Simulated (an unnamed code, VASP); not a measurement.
## EuO in VASP and in the unnamed code

```xyz
2
Lattice="0.0000 2.5069 2.5069 2.5069 0.0000 2.5069 2.5069 2.5069 0.0000" Properties=species:S:1:pos:R:3 pbc="T T T"
Eu    0.0000    0.0000    0.0000
O     2.5069    2.5069    2.5069
```

Alike in both runs: task single point; functional r2SCAN; k mesh 12 × 12 × 12; occupations gaussian, width 0.05 eV; collinear spin.

|  | VASP | unnamed code |
| --- | --- | --- |
| version | VASP 6.6.1 | unnamed code |
| potentials or method | VASP PAW PBE potentials, release 64 (Eu, O) | scalar-relativistic, plane waves, PAW |
| plane-wave cutoff (eV) | 800 | 500 |
| valence electrons in the cell | 23 | 23 |

|  | VASP | unnamed code | unnamed code less VASP |
| --- | --- | --- | --- |
| gap on the k mesh at the Fermi level (eV) | none | none | - |
| pressure (GPa) | 1.9 | 2.2 | +0.28 |
| net moment per atom (μB) | 3.48 | 3.48 | +0.002 |
| size of the moment on the site where the two differ most (μB) | 6.52 | 6.63 | +0.112 |

VASP's potentials were made for PBE, not for r2SCAN. Site moments also hang on the region over which each program counts them. A gap of «none» marks a metal or a gap that the smearing closes. The unnamed code's warnings: given moment on shells, stability check not made.

Spin-orbit coupling is off throughout.

How long it took:

|  | VASP | unnamed code |
| --- | --- | --- |
| wall time | not given | 8.4 s |
| run on | 1 core | 4 threads |
| processor | AMD EPYC 7R43 (Zen 3) | Arm Neoverse V1 |
| launch command | `mpirun -np 1 vasp_std > vasp.out` | `dft run input.yaml --threads 4 --pin off --max-ram 10240MiB --backend cpu --events-out ev --progress --plain --runs-dir out` |

Each run was timed once on a shared host, so it is rough. A time includes anything else that the run computed. The unnamed code was a development build. These times show the scale of the cost.
